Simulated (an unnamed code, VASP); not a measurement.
**MgC6: VASP beside the unnamed code**

```
CELL_PARAMETERS angstrom
4.35255 0.00000 0.00000
-2.17627 3.76942 0.00000
0.00000 0.00000 3.79676
ATOMIC_POSITIONS crystal
Mg 0.00000 0.00000 0.50000
C 0.33503 0.33503 0.00000
C 0.00000 0.66497 0.00000
C 0.66497 0.00000 0.00000
C 0.00000 0.33503 0.00000
C 0.66497 0.66497 0.00000
C 0.33503 0.00000 0.00000
```

Alike in both runs: functional PBE; dispersion D3(BJ); k mesh 12 × 12 × 10; occupations gaussian, width 0.1 eV; no spin polarisation.

The unnamed code relaxed the structure, and its values are those at the end. VASP's run is a single point on that final structure, the one shown.

|  | VASP | unnamed code |
| --- | --- | --- |
| version | VASP 6.6.1 | unnamed code |
| potentials or method | VASP PAW PBE potentials, release 64 (Mg, C) | scalar-relativistic, plane waves, PAW |
| plane-wave cutoff (eV) | 520 | 420 |
| valence electrons in the cell | 26 | 34 |

|  | VASP | unnamed code | unnamed code less VASP |
| --- | --- | --- | --- |
| gap on the k mesh at the Fermi level (eV) | none | none | - |
| pressure (GPa) | 0.2 | 0.0 | -0.17 |

A gap of «none» marks a metal or a gap that the smearing closes. VASP's potentials hold 26 valence electrons a cell and the unnamed code's 34, so a difference there can come from the potentials and not from the codes.

Run times:

|  | VASP | unnamed code |
| --- | --- | --- |
| wall time | not given | 50 s |
| run on | 1 core | 1 thread |
| processor | virtual AMD Turin | Intel Xeon 6975P-C (Granite Rapids) |
| launch command | `mpirun -np 1 vasp_std > vasp.out` | `dft run input.yaml --threads 1 --pin off --max-ram 2048MiB --backend cpu --events-out ev --progress --plain --runs-dir out` |

Each time is that of a single run on a shared host, so it is rough. The unnamed code's time covers its whole relaxation, of 10 steps. The unnamed code was a development build.
